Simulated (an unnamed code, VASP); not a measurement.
# TaInS3 in VASP and in the unnamed code

```
CELL_PARAMETERS angstrom
-3.33765 3.33765 4.72015
3.33765 -3.33765 4.72015
3.33765 3.33765 -4.72015
ATOMIC_POSITIONS crystal
Ta 0.50000 0.50000 0.00000
Ta 0.00000 0.00000 0.00000
In 0.75000 0.25000 0.50000
In 0.25000 0.75000 0.50000
S 0.28635 0.78635 0.07270
S 0.78635 0.71365 0.50000
S 0.75000 0.75000 0.00000
S 0.71365 0.21365 0.92730
S 0.21365 0.28635 0.50000
S 0.25000 0.25000 0.00000
```

Alike in both runs: task single point; functional PBE; k mesh 4 × 4 × 4; occupations gaussian, width 0.1 eV; no spin polarisation.

|  | VASP | unnamed code |
| --- | --- | --- |
| version | VASP 6.6.1 | unnamed code |
| potentials or method | VASP PAW PBE potentials, release 64 (Ta_pv, In_d, S) | scalar-relativistic, plane waves, PAW |
| plane-wave cutoff (eV) | 520 | 420 |
| valence electrons in the cell | 84 | 88 |

The unnamed code gave:

| Item | Value |
| --- | --- |
| gap on the k mesh at the Fermi level (eV) | none |
| pressure (GPa) | 6.8 |
| traceless stress, the component that is largest in VASP (GPa) | 1.28 |
| rms of the force components (eV/Å) | 0.151 |

**Question.** Estimate VASP's values.

**Answer.** gap on the k mesh at the Fermi level (eV): none; pressure (GPa): 6.8; traceless stress, the component that is largest in VASP (GPa): 1.29; rms of the force components (eV/Å): 0.152.

Atom by atom the forces differ by 0.001 eV/Å (rms over components). A gap of «none» marks a metal or a gap that the smearing closes. VASP's potentials hold 84 valence electrons a cell and the unnamed code's 88, so a difference there can come from the potentials and not from the codes.

Spin-orbit coupling is off throughout.

Cost of the runs:

|  | VASP | unnamed code |
| --- | --- | --- |
| wall time | not given | 18 s |
| run on | 1 core | 1 thread |
| processor | Intel Xeon 6975P-C (Granite Rapids) | Intel Xeon at 2.5 GHz (Skylake/Cascade Lake) |
| launch command | `mpirun -np 1 vasp_std > vasp.out` | `dft run input.yaml --threads 1 --pin off --max-ram 2560MiB --backend cpu --events-out ev --progress --plain --runs-dir out` |

Each run was timed once on a host shared with other jobs, which can slow it. A time includes anything else that the run computed. The unnamed code was a development build. These times show the scale of the cost.
